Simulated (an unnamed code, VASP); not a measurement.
## YN: VASP beside the unnamed code

```
CELL_PARAMETERS angstrom
0.00000 2.63372 2.63372
2.63372 0.00000 2.63372
2.63372 2.63372 0.00000
ATOMIC_POSITIONS crystal
Y 0.00000 0.00000 0.00000
N 0.25000 0.25000 0.25000
```

Alike in both runs: task single point; functional PBE; k mesh 6 × 6 × 6; no spin polarisation.

|  | VASP | unnamed code |
| --- | --- | --- |
| version | VASP 6.6.1 | unnamed code |
| potentials or method | VASP PAW PBE potentials, release 64 (Y_sv, N) | plane waves, PAW |
| plane-wave cutoff (eV) | 600 | 420 |
| occupations | gaussian, width 0.01 eV | fixed |
| valence electrons in the cell | 16 | 16 |

VASP gave:

| Property | Result |
| --- | --- |
| gap on the k mesh at the Fermi level (eV) | 2.07 |

**Question.** What did the unnamed code give for the same quantities?

**Answer.** gap on the k mesh at the Fermi level (eV): 2.08.

Time and hardware:

- unnamed code: 3.8 s of wall time on 4 threads of an Arm Neoverse V1, started by `dft run input.yaml --threads 4 --pin off --max-ram 3686MiB --backend cpu --events-out ev --progress --plain --runs-dir out`.

Each time is that of a single run on a shared host, so it is rough. A time includes anything else that the run computed. The unnamed code was a development build. These times show the scale of the cost.
